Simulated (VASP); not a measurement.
A run of VASP 6.6.1 is set up as follows.

The input INCAR:

```
ALGO = Normal
EDIFF = 1E-6
ENCUT = 520
GGA = PS
ISIF = 2
ISMEAR = -1
LASPH = True
LCHARG = False
LREAL = False
LWAVE = False
NBANDS = 14
NELM = 80
PREC = Accurate
SIGMA = 0.01
```

The input KPOINTS:

```
k-points
0
Gamma
  1 1 1
```

The input POSCAR:

```
I
1.0
   12.0000000000      0.0000000000      0.0000000000
    0.0000000000     12.3000000000      0.0000000000
    0.0000000000      0.0000000000     12.6000000000
I
2
Direct
    0.5000000000      0.5000000000      0.3944980468
    0.5000000000      0.5000000000      0.6055019532
```

Potentials or basis: VASP PAW PBE potentials, release 64 (I).

Launch:

```console
$ cat potpaw_PBE.64/I/POTCAR > POTCAR
$ mpirun -np 1 vasp_gam > vasp.out
```

Problem. Predict the gap between the frontier levels.

Solution. 1.88 eV.

Caveat: spin-orbit coupling is left out, which moves the levels of the heavy elements.

Run time: the PBEsol single point behind this (2 atoms in its input) took 71 s (wall time) on one MPI rank of Intel Xeon 6975P-C (Granite Rapids). The host was shared with other jobs, which can slow a run.
